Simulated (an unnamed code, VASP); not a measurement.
**LuGaN2 in VASP and in the unnamed code**

```
CELL_PARAMETERS angstrom
1.59280 0.91960 5.01582
-1.59280 0.91960 5.01582
0.00000 -1.83921 5.01582
ATOMIC_POSITIONS crystal
Ga 0.00000 0.00000 0.00000
Lu 0.50000 0.50000 0.50000
N 0.25638 0.25638 0.25638
N 0.74362 0.74362 0.74362
```

Alike in both runs: task single point; functional r2SCAN; k mesh 8 × 8 × 8; no spin polarisation.

```csv
,VASP,unnamed code
version,VASP 6.6.1,unnamed code
potentials or method,"VASP PAW PBE potentials, release 64 (Ga_d, Lu, N)","plane waves, PAW"
plane-wave cutoff (eV),520,500
occupations,"gaussian, width 0.01 eV",fixed
valence electrons in the cell,48,48
```

|  | VASP | unnamed code | unnamed code less VASP |
| --- | --- | --- | --- |
| gap on the k mesh at the Fermi level (eV) | 1.86 | 1.84 | -0.021 |
| pressure (GPa) | 8.4 | 6.7 | -1.62 |
| traceless stress, the component that is largest in VASP (GPa) | -0.33 | -0.17 | +0.167 |
| rms of the force components (eV/Å) | 0.069 | 0.039 | -0.0300 |

VASP's potentials were made for PBE, not for r2SCAN. Atom by atom the forces differ by 0.030 eV/Å (rms over components).

Spin-orbit coupling is off throughout.

Time and hardware:

|  | VASP | unnamed code |
| --- | --- | --- |
| wall time | not given | 5.5 s |
| run on | 1 core | 2 threads |
| processor | Intel Xeon 6975P-C (Granite Rapids) | Arm Neoverse V2 |
| launch command | `mpirun -np 1 vasp_std > vasp.out` | `dft run input.yaml --threads 2 --pin off --max-ram 2764MiB --backend cpu --events-out ev --progress --plain --runs-dir out` |

Each run was timed once on a host shared with other jobs, which can slow it. A run may also have computed things that aren't shown. The unnamed code was a development build.
